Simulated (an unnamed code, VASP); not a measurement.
Ti2SnTe3: VASP beside the unnamed code

```
Ti Sn Te
1.0
     5.26053    0.00000    0.00000
    -2.63027    4.55576    0.00000
     0.00000    0.00000    6.33688
Ti Sn Te
2 1 3
Direct
  0.00000 0.00000 0.20518
  0.00000 0.00000 0.79482
  0.33333 0.66667 0.00000
  0.33333 0.66667 0.50000
  0.66667 0.33333 0.00000
  0.66667 0.33333 0.50000
```

Change from the starting cell: species swapped into the Eu2Ge3Au type (P-6m2, No. 187).

Alike in both runs: task relaxation of cell and atoms; functional PBE; k mesh 12 × 12 × 6; occupations gaussian, width 0.1 eV; no spin polarisation.

|  | VASP | unnamed code |
| --- | --- | --- |
| version | VASP 6.6.1 | unnamed code |
| potentials or method | VASP PAW PBE potentials, release 64 (Ti_sv, Sn_d, Te) | scalar-relativistic, plane waves, PAW |
| plane-wave cutoff (eV) | 600 | 420 |
| valence electrons in the cell | 56 | 86 |

VASP gave:

```
gap on the k mesh at the Fermi level, each at its own relaxed structure (eV)  : none
relaxed volume (Å³/atom)                                                      : 25.15
relaxed length of the cell vector where the two differ most in proportion (Å) : 5.332
```

**Question.** Which values does the unnamed code return?

**Answer.** gap on the k mesh at the Fermi level, each at its own relaxed structure (eV): none; relaxed volume (Å³/atom): 25.17; relaxed length of the cell vector where the two differ most in proportion (Å): 5.334.

A gap of «none» marks a metal or a gap that the smearing closes. VASP's potentials hold 56 valence electrons a cell and the unnamed code's 86, so a difference there can come from the potentials and not from the codes.

Spin-orbit coupling is off throughout.

How long it took:

|  | VASP | unnamed code |
| --- | --- | --- |
| wall time | not given | 10.0 min |
| run on | 1 core | 1 thread |
| processor | Intel Xeon 8259CL | Intel Xeon at 2.5 GHz (Skylake/Cascade Lake) |
| launch command | `mpirun -np 1 vasp_std > vasp.out` | `dft run input.yaml --threads 1 --pin off --max-ram 2560MiB --backend cpu --events-out ev --progress --plain --runs-dir out` |

Each run was timed once on a shared host, so it is rough. The unnamed code's time covers its whole relaxation, of 6 steps. The unnamed code was a development build. These times show the scale of the cost.
